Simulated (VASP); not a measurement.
# TiSi (Cmmm) in VASP: a series of runs

TiSi is run at these levels: PBEsol; tasks: single point.

All numbers are computed with VASP 6.6.1; they aren't measurements. Logs are shortened: lines on timing, memory, paths and dates and some standing lists are left out, and cuts for length are marked.

### Step 1. The cell of the first run

It takes space group Cmmm (No. 65, orthorhombic). The conventional cell has a = 3.632 Å, b = 4.235 Å, c = 3.690 Å, α = 90.00°, β = 90.00°, γ = 90.00°. Within 3.4 Å of Ti (site symmetry mmm) lie 8 Si at 2.59 to 2.81 Å and 4 Ti at 2.79 Å. Within 3.4 Å of Si (site symmetry mmm) lie 8 Ti at 2.59 to 2.81 Å and 4 Si at 2.79 Å.

### Step 2. Single point, PBEsol (strain +0.000 along x and y, -0.030 along z)

INCAR reads:

```
SYSTEM = TiSi
PREC = Accurate
ENCUT = 520
EDIFF = 1E-6
ISMEAR = 0
SIGMA = 0.15
LREAL = .FALSE.
LASPH = .TRUE.
NELM = 80
ALGO = Normal
ISIF = 2
LWAVE = .FALSE.
LCHARG = .FALSE.
GGA = PS
NBANDS = 15
```

KPOINTS reads:

```
regular mesh
0
G
  18 18 12
  0 0 0
```

POSCAR reads:

```
TiSi
1.0
    1.8161780000     -2.1176240000      0.0000000000
    1.8161780000      2.1176240000      0.0000000000
    0.0000000000      0.0000000000      3.6898159800
Ti Si
1 1
Direct
    0.5000000000      0.5000000000      0.0000000000
    0.0000000000      0.0000000000      0.5000000000
```

Potentials or basis: VASP PAW PBE potentials, release 64 (Ti_sv, Si).

Command:

```bash
cat potpaw_PBE.64/Ti_sv/POTCAR potpaw_PBE.64/Si/POTCAR > POTCAR
mpirun -np 1 vasp_std > vasp.out
```

OUTCAR:

```text
SYSTEM = TiSi
   PREC = Accurate
   ENCUT = 520
   EDIFF = 1E-6
   ISMEAR = 0
   LREAL = .FALSE.
   LASPH = .TRUE.
   NELM = 80
   ISIF = 2
   GGA = PS

 ion  position               nearest neighbor table
   1  0.500  0.500  0.000-   2 2.59   2 2.59   2 2.59   2 2.59   2 2.81   2 2.81   2 2.81   2 2.81

   2  0.000  0.000  0.500-   1 2.59   1 2.59   1 2.59   1 2.59   1 2.81   1 2.81   1 2.81   1 2.81

  LATTYP: Found a base centered orthorhombic cell.
 ALAT       =     3.6323560000
 B/A-ratio  =     1.1659782246
 C/A-ratio  =     1.0158189285

  Lattice vectors:

 A1 = (   1.8161780000,  -2.1176240000,   0.0000000000)
 A2 = (   1.8161780000,   2.1176240000,   0.0000000000)
 A3 = (   0.0000000000,   0.0000000000,   3.6898159800)

Analysis of symmetry for initial positions (statically):
=====================================================================
 Subroutine PRICEL returns:
 Original cell was already a primitive cell.

 Routine SETGRP: Setting up the symmetry group for a
 base centered orthorhombic supercell.

 Subroutine GETGRP returns: Found  8 space group operations
 (whereof  8 operations were pure point group operations)
 out of a pool of  8 trial point group operations.

The static configuration has the point symmetry D_2h.

Analysis of symmetry for dynamics (positions and initial velocities):
=====================================================================
 Subroutine PRICEL returns:
 Original cell was already a primitive cell.

 Routine SETGRP: Setting up the symmetry group for a
 base centered orthorhombic supercell.

 Subroutine GETGRP returns: Found  8 space group operations
 (whereof  8 operations were pure point group operations)
 out of a pool of  8 trial point group operations.

The dynamic configuration has the point symmetry D_2h.

 Subroutine INISYM returns: Found  8 space group operations
 (whereof  8 operations are pure point group operations),
 and found     1 'primitive' translations

----------------------------------------------------------------------------------------

                                     Primitive cell

  volume of cell :      28.3819

  direct lattice vectors                    reciprocal lattice vectors
     1.816178000 -2.117624000  0.000000000     0.275303412 -0.236113682  0.000000000
     1.816178000  2.117624000  0.000000000     0.275303412  0.236113682  0.000000000
     0.000000000  0.000000000  3.689815980     0.000000000  0.000000000  0.271016226

  length of vectors
     2.789773097  2.789773097  3.689815980     0.362686696  0.362686696  0.271016226

  position of ions in fractional coordinates (direct lattice)
     0.500000000  0.500000000  0.000000000
     0.000000000  0.000000000  0.500000000

  ion indices of the primitive-cell ions
   primitive index   ion index
                 1           1
                 2           2

----------------------------------------------------------------------------------------

 KPOINTS: regular mesh

Automatic generation of k-mesh.
 Grid dimensions read from file:
 generate k-points for:   18   18   12

 Generating k-lattice:

  Cartesian coordinates                     Fractional coordinates (reciprocal lattice)
     0.015294634 -0.013117427  0.000000000     0.055555556  0.000000000  0.000000000
     0.015294634  0.013117427  0.000000000     0.000000000  0.055555556  0.000000000
     0.000000000  0.000000000  0.022584685     0.000000000  0.000000000  0.083333333

  Length of vectors
     0.020149261  0.020149261  0.022584685

  Shift w.r.t. Gamma in fractional coordinates (k-lattice)
     0.000000000  0.000000000  0.000000000

 Subroutine IBZKPT returns following result:
 ===========================================

 Found    637 irreducible k-points:

 Following reciprocal coordinates:
            Coordinates               Weight
  0.000000  0.000000  0.000000      1.000000
  0.055556 -0.000000  0.000000      4.000000
  0.111111 -0.000000  0.000000      4.000000
  0.166667 -0.000000  0.000000      4.000000
  0.222222 -0.000000  0.000000      4.000000
  0.277778 -0.000000  0.000000      4.000000
[... 16 lines left out ...]
 -0.277778  0.055556  0.000000      4.000000
 -0.222222  0.055556  0.000000      4.000000
 [... further k-points ...]
   k-points           NKPTS =    637   k-points in BZ     NKDIM =    637   number of bands    NBANDS=     15
   number of dos      NEDOS =    301   number of ions     NIONS =      2
   total plane-waves  NPLWV =  16128
   dimension x,y,z NGX =    24 NGY =   24 NGZ =   28
   dimension x,y,z NGXF=    48 NGYF=   48 NGZF=   56
   ions per type =               1   1
   NGX,Y,Z   is equivalent  to a cutoff of  14.30, 14.30, 12.62 a.u.
   NGXF,Y,Z  is equivalent  to a cutoff of  28.60, 28.60, 25.23 a.u.
 SYSTEM =  TiSi
   PREC   = accura    normal or accurate (medium, high low for compatibility)
   ISTART =      0    job   : 0-new  1-cont  2-samecut
   ICHARG =      2    charge: 1-file 2-atom 10-const
[... 66 lines left out ...]
      3     -22.1284      2.00000
      4     -22.0168      2.00000
      5      -1.4400      2.00000
      6       7.9647      2.00000
      7       9.0911      2.00000
      8       9.1846      2.00000
      9      12.0355      0.00000
     10      12.7465      0.00000
     11      13.2671      0.00000
     12      15.4662      0.00000
     13      16.2139      0.00000
     14      17.3332      0.00000
     15      18.9845      0.00000

 k-point     2 :       0.0556   -0.0000    0.0000
  band No.  band energies     occupation
      1     -46.0198      2.00000
      2     -22.5277      2.00000
      3     -22.1368      2.00000
      4     -22.0250      2.00000
      5      -1.3773      2.00000
      6       8.0118      2.00000
      7       9.0276      2.00000
      8       9.1819      2.00000
      9      12.1093      0.00000
     10      12.7635      0.00000
     11      13.1803      0.00000
     12      15.1464      0.00000
     13      16.1101      0.00000
     14      17.3438      0.00000
     15      19.3810      0.00000

 k-point     3 :       0.1111   -0.0000    0.0000
  band No.  band energies     occupation
      1     -46.0136      2.00000
      2     -22.5214      2.00000
      3     -22.1691      2.00000
      4     -22.0403      2.00000
      5      -1.1902      2.00000
      6       8.1401      2.00000
      7       8.8576      2.00000
      8       9.1449      2.00000
      9      12.2925      0.00000
     10      12.8356      0.00000
     11      12.9647      0.00000
     12      14.2728      0.00000
     13      16.2494      0.00000
     14      17.3320      0.00000
     15      20.0295      0.00000

 k-point     4 :       0.1667   -0.0000    0.0000
  band No.  band energies     occupation
      1     -46.0041      2.00000
      2     -22.5116      2.00000
      3     -22.2333      2.00000
      4     -22.0484      2.00000
      5      -0.8819      2.00000
      6       8.2914      2.00000
      7       8.6247      2.00000
      8       9.0006      2.00000
      9      12.4729      0.00000
     10      12.7111      0.00000
     11      13.0402      0.00000
     12      13.4306      0.00000
     13      16.5391      0.00000
     14      17.2801      0.00000
     15      20.5088      0.00000
[... 307 lines left out ...]
 k-point    22 :      -0.3333    0.0556    0.0000
  band No.  band energies     occupation
      1     -45.9665      2.00000
      2     -22.5000      2.00000
      3     -22.4736      2.00000
      4     -22.0547      2.00000
      5       0.6596      2.00000
      6       6.6661      2.00000
      7       8.0044      2.00000
      8       9.3666      2.00000
      9      11.6930      0.00000
     10      12.4915      0.00000
     11      13.4001      0.00000
     12      14.5117      0.00000
     13      16.6681      0.00000
     14      18.3150      0.00000
     15      20.0994      0.00000

 k-point    23 :      -0.2778    0.0556    0.0000
  band No.  band energies     occupation
      1     -45.9783      2.00000
      2     -22.4856      2.00000
      3     -22.4093      2.00000
      4     -22.0596      2.00000
      5       0.0416      2.00000
      6       7.6139      2.00000
      7       8.2296      2.00000
      8       9.1452      2.00000
      9      11.9165      0.00000
     10      12.3854      0.00000
     11      13.0225      0.00000
     12      14.0045      0.00000
     13      16.9667      0.00000
     14      17.7530      0.00000
     15      20.8969      0.00000

 k-point    24 :      -0.2222    0.0556    0.0000
  band No.  band energies     occupation
      1     -45.9908      2.00000
      2     -22.4983      2.00000
      3     -22.3136      2.00000
      4     -22.0638      2.00000
      5      -0.4742      2.00000
      6       8.2620      2.00000
      7       8.4803      2.00000
      8       9.0102      2.00000
      9      12.1427      0.00000
     10      12.2381      0.00000
     11      13.0451      0.00000
     12      13.6061      0.00000
     13      17.1324      0.00000
     14      17.2293      0.00000
     15      20.8226      0.00000

 [... further k-points ...]

------------------------ aborting loop because EDIFF is reached ----------------------------------------

  FORCE on cell =-STRESS in cart. coord.  units (eV):
  Direction    XX          YY          ZZ          XY          YZ          ZX
  --------------------------------------------------------------------------------------
  -------------------------------------------------------------------------------------
  Total       -0.1205339     -0.2829976      0.6953088     -0.0000000      0.0000000      0.0000000
  in kB       -6.8042117    -15.9753853     39.2506047     -0.0000000      0.0000000      0.0000000
  external PRESSURE =       5.4903359 kB  Pullay stress =       0.0000000 kB

 VOLUME and BASIS-vectors are now :
 -----------------------------------------------------------------------------
  energy-cutoff  :      520.00
  volume of cell :       28.38
      direct lattice vectors                 reciprocal lattice vectors
     1.816178000 -2.117624000  0.000000000     0.275303412 -0.236113682  0.000000000
     1.816178000  2.117624000  0.000000000     0.275303412  0.236113682  0.000000000
     0.000000000  0.000000000  3.689815980     0.000000000  0.000000000  0.271016226

 POSITION                                       TOTAL-FORCE (eV/Angst)
 -----------------------------------------------------------------------------------
      1.81618      0.00000      0.00000        -0.000000      0.000000      0.000000
      0.00000      0.00000      1.84491         0.000000      0.000000      0.000000
 -----------------------------------------------------------------------------------
    total drift:                               -0.000000     -0.000000     -0.000000

  FREE ENERGIE OF THE ION-ELECTRON SYSTEM (eV)
  ---------------------------------------------------
  free  energy   TOTEN  =       -15.3198706313 eV

  energy  without entropy=      -15.3062700431  energy(sigma->0) =      -15.31307034
```

Wall time 70 s (1 thread of Intel Xeon 6975P-C (Granite Rapids), shared host); peak memory 0.37 GiB.

What came out:

| Item | Value |
| --- | --- |
| Free energy | -15.3199 eV |
| Pressure | 0.5 GPa |
| Band gap on the k mesh | zero (bands 8 and 9 overlap by 1.55 eV) |

Stress tensor (GPa, compression positive):
```
-0.68  0.00  0.00
 0.00 -1.60  0.00
 0.00  0.00  3.93
```

Caveat: the cell differs from its parent crystal (strain +0.000 along x and y, -0.030 along z); the stress differs along the axes, from -2 to 4 GPa; the PAW data sets were made with another functional, which shifts forces and pressure a little.

### Step 3. Single point, PBEsol (strain -0.015 along x and y, +0.000 along z)

INCAR reads:

```
PREC = Accurate
ENCUT = 520
EDIFF = 1E-6
ISMEAR = 0
SIGMA = 0.15
LREAL = False
LASPH = True
NELM = 60
ALGO = Normal
ISIF = 2
LWAVE = False
LCHARG = True
GGA = PS
LELF = True
LVHAR = True
NBANDS = 15
```

KPOINTS reads:

```
Automatic mesh
0
Gamma
  18 18 12
```

POSCAR reads:

```
TiSi
1.0
    1.7889353300     -2.0858596400      0.0000000000
    1.7889353300      2.0858596400      0.0000000000
    0.0000000000      0.0000000000      3.8039340000
Ti Si
1 1
Direct
    0.5000000000      0.5000000000      0.0000000000
    0.0000000000      0.0000000000      0.5000000000
```

Potentials or basis: VASP PAW PBE potentials, release 64 (Ti_sv, Si).

Command:

```bash
cat potpaw_PBE.64/Ti_sv/POTCAR potpaw_PBE.64/Si/POTCAR > POTCAR
mpirun -np 1 vasp_std > vasp.out
```

Run time: 71 s. Hardware: 1 thread of Intel Xeon 6975P-C (Granite Rapids), shared host; peak memory 0.36 GiB.

Results (log left out):

- Free energy: -15.3330 eV
- Pressure: -0.4 GPa
- Band gap on the k mesh: zero (bands 8 and 9 overlap by 1.72 eV)

Stress tensor (GPa, compression positive):
```
 0.43  0.00  0.00
 0.00 -1.00  0.00
 0.00  0.00 -0.71
```

Levels at points of the mesh, in eV from the Fermi level:
```
           k point  band 6  band 7  band 8  band 9  band 10  band 11
(0.00, 0.00, 0.00)   -2.54   -1.81   -1.17    1.75     2.43     3.06
(0.50, 0.00, 0.00)   -6.48   -3.01   -0.88    1.76     2.44     4.45
(0.50, 0.50, 0.00)   -3.80   -1.47   -1.35   -0.98    -0.36     3.00
(0.00, 0.00, 0.50)   -6.61   -0.88    0.46    0.74     1.80     3.14
(0.50, 0.00, 0.50)   -4.95   -2.57   -1.77    1.35     1.91     1.96
(0.50, 0.50, 0.50)   -3.92   -3.41   -2.94    2.17     2.63     2.70
```

Caveat: the cell differs from its parent crystal (strain -0.015 along x and y, +0.000 along z); the PAW data sets were made with another functional, which shifts forces and pressure a little.

### Step 4. Single point, PBEsol (strain +0.000 along x and y, -0.015 along z)

INCAR reads:

```
SYSTEM = TiSi
ALGO     = Normal         ! electronic algorithm
EDIFF    = 1E-6           ! SCF threshold, eV
ENCUT    = 520            ! plane-wave cutoff, eV
GGA      = PS             ! functional
ISIF     = 2              ! what is computed and relaxed
ISMEAR   = 0              ! smearing method
LASPH    = .TRUE.         ! aspherical terms in the spheres
LCHARG   = .TRUE.         ! write CHGCAR
LELF     = .TRUE.         ! ELF
LREAL    = .FALSE.        ! projectors in reciprocal space
LVHAR    = .TRUE.       
LWAVE    = .FALSE.        ! write WAVECAR
NBANDS   = 15             ! bands
NELM     = 100            ! most SCF steps
PREC     = Accurate       ! precision mode
SIGMA    = 0.15           ! smearing width, eV
```

KPOINTS reads:

```
k-points
0
G
  18 18 12
  0 0 0
```

POSCAR reads:

```
TiSi
1.0
    1.8161780000     -2.1176240000      0.0000000000
    1.8161780000      2.1176240000      0.0000000000
    0.0000000000      0.0000000000      3.7468749900
Ti Si
1 1
Direct
    0.5000000000      0.5000000000      0.0000000000
    0.0000000000      0.0000000000      0.5000000000
```

Command:

```bash
cat potpaw_PBE.64/Ti_sv/POTCAR potpaw_PBE.64/Si/POTCAR > POTCAR
mpirun -np 1 vasp_std > vasp.out
```

Run time: 75 s. Hardware: 1 thread of Intel Xeon 6975P-C (Granite Rapids), shared host; peak memory 0.37 GiB.

The run converged. Its results:

* Free energy: -15.3253 eV
* Pressure: -2.0 GPa
* Band gap on the k mesh: zero (bands 8 and 9 overlap by 1.59 eV)

Stress tensor (GPa, compression positive):
```
-2.58  0.00  0.00
 0.00 -3.23  0.00
 0.00  0.00 -0.06
```

Levels at points of the mesh, in eV from the Fermi level:
```csv
k point,band 6,band 7,band 8,band 9,band 10,band 11
"(0.00, 0.00, 0.00)",-2.41,-1.47,-1.15,1.66,2.35,2.90
"(0.50, 0.00, 0.00)",-6.38,-2.80,-0.84,1.62,2.35,4.33
"(0.50, 0.50, 0.00)",-3.78,-1.54,-1.34,-0.83,-0.31,3.03
"(0.00, 0.00, 0.50)",-6.51,-0.82,0.54,0.71,1.64,2.99
"(0.50, 0.00, 0.50)",-4.77,-2.63,-1.74,1.50,1.81,1.81
"(0.50, 0.50, 0.50)",-3.90,-3.45,-3.08,2.23,2.60,2.68
```

Caveat: the cell differs from its parent crystal (strain +0.000 along x and y, -0.015 along z); the PAW data sets were made with another functional, which shifts forces and pressure a little.

### Step 5. Single point, PBEsol (strain -0.015 along x and y, +0.015 along z)

INCAR reads:

```
ALGO = Normal
EDIFF = 1E-6
ENCUT = 520
GGA = PS
ISIF = 2
ISMEAR = 0
LASPH = True
LCHARG = False
LREAL = False
LWAVE = False
NBANDS = 15
NELM = 100
PREC = Accurate
SIGMA = 0.15
```

KPOINTS reads:

```
k-points
0
Gamma
  18 18 12
```

POSCAR reads:

```
TiSi
1.0
    1.7889353300     -2.0858596400      0.0000000000
    1.7889353300      2.0858596400      0.0000000000
    0.0000000000      0.0000000000      3.8609930100
Ti Si
1 1
Direct
    0.5000000000      0.5000000000      0.0000000000
    0.0000000000      0.0000000000      0.5000000000
```

Command:

```bash
cat potpaw_PBE.64/Ti_sv/POTCAR potpaw_PBE.64/Si/POTCAR > POTCAR
mpirun -np 1 vasp_std > vasp.out
```

It took 76 s on 1 thread of Intel Xeon 6975P-C (Granite Rapids), shared host; peak memory 0.36 GiB.

Results (log left out):

- Free energy: -15.3260 eV
- Pressure: -2.8 GPa
- Band gap on the k mesh: zero (bands 8 and 9 overlap by 1.70 eV)

Stress tensor (GPa, compression positive):
```
-1.33  0.00  0.00
 0.00 -2.43  0.00
 0.00  0.00 -4.58
```

Levels at points of the mesh, in eV from the Fermi level:
```
           k point  band 6  band 7  band 8  band 9  band 10  band 11
(0.00, 0.00, 0.00)   -2.55   -1.98   -1.14    1.76     2.42     3.06
(0.50, 0.00, 0.00)   -6.42   -3.04   -0.87    1.79     2.43     4.37
(0.50, 0.50, 0.00)   -3.76   -1.43   -1.30   -0.99    -0.36     2.83
(0.00, 0.00, 0.50)   -6.58   -0.88    0.33    0.82     1.83     3.13
(0.50, 0.00, 0.50)   -4.96   -2.54   -1.76    1.24     1.92     2.00
(0.50, 0.50, 0.50)   -3.84   -3.31   -2.96    2.08     2.61     2.69
```

Caveat: the cell differs from its parent crystal (strain -0.015 along x and y, +0.015 along z); the PAW data sets were made with another functional, which shifts forces and pressure a little.

### Step 6. Overview

```tsv
cell	gap on the mesh (eV)	pressure (GPa)
a = 2.790, b = 2.790, c = 3.690 Å, angles 90.0, 90.0, 98.8°, 2 atoms	none	0.5
a = 2.748, b = 2.748, c = 3.804 Å, angles 90.0, 90.0, 98.8°, 2 atoms	none	-0.4
a = 2.790, b = 2.790, c = 3.747 Å, angles 90.0, 90.0, 98.8°, 2 atoms	none	-2.0
a = 2.748, b = 2.748, c = 3.861 Å, angles 90.0, 90.0, 98.8°, 2 atoms	none	-2.8
```

Alike in all rows: task single point; level PBEsol; potentials or basis VASP PAW PBE potentials, release 64 (Ti_sv, Si); no spin polarisation; k mesh 18 × 18 × 12; cutoff (eV) 520; smearing gaussian 0.15 eV.

Caveats: the PAW data sets were made with another functional, which shifts forces and pressure a little; the stress differs along the axes, from -2 to 4 GPa (at least some runs).

Absolute energies hang on the potentials; compare differences alone.
